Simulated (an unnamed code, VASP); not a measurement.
## Two plane-wave programs on B3C2

```
B C
1.0
     2.68988    0.00000    0.00000
    -1.34494    2.32951    0.00000
     0.00000    0.00000    7.05143
B C
3 2
Direct
  0.00000 0.00000 0.00000
  0.33333 0.66667 0.78180
  0.66667 0.33333 0.21820
  0.33333 0.66667 0.21111
  0.66667 0.33333 0.78889
```

Alike in both runs: functional PBE; k mesh 6 × 6 × 4; occupations gaussian, width 0.1 eV; no spin polarisation.

The unnamed code relaxed the structure, and its values are those at the end. VASP's run is a single point on that final structure, the one shown.

|  | VASP | unnamed code |
| --- | --- | --- |
| version | VASP 6.6.1 | unnamed code |
| potentials or method | VASP PAW PBE potentials, release 64 (B, C) | scalar-relativistic, plane waves, PAW |
| plane-wave cutoff (eV) | 520 | 420 |
| valence electrons in the cell | 17 | 17 |

The unnamed code gave:

```
gap on the k mesh at the Fermi level (eV) : none
pressure (GPa)                            : 0.1
```

Task: What did VASP give for the same quantities?

Result: gap on the k mesh at the Fermi level (eV): none; pressure (GPa): 0.2.

A gap of «none» marks a metal or a gap that the smearing closes.

The k mesh is coarse, so the values compare programs but aren't converged.

Run times:

|  | unnamed code | VASP |
| --- | --- | --- |
| wall time | 34 s | not given |
| run on | 1 thread | 1 core |
| processor | Intel Xeon 6975P-C (Granite Rapids) | Intel Xeon 8481C |
| launch command | `dft run input.yaml --threads 1 --pin off --max-ram 2560MiB --backend cpu --events-out ev --progress --plain --runs-dir out` | `mpirun -np 1 vasp_std > vasp.out` |

Each run was timed once on a shared host, so it is rough. The unnamed code's time covers its whole relaxation, of 32 steps. The unnamed code was a development build. These times show the scale of the cost.
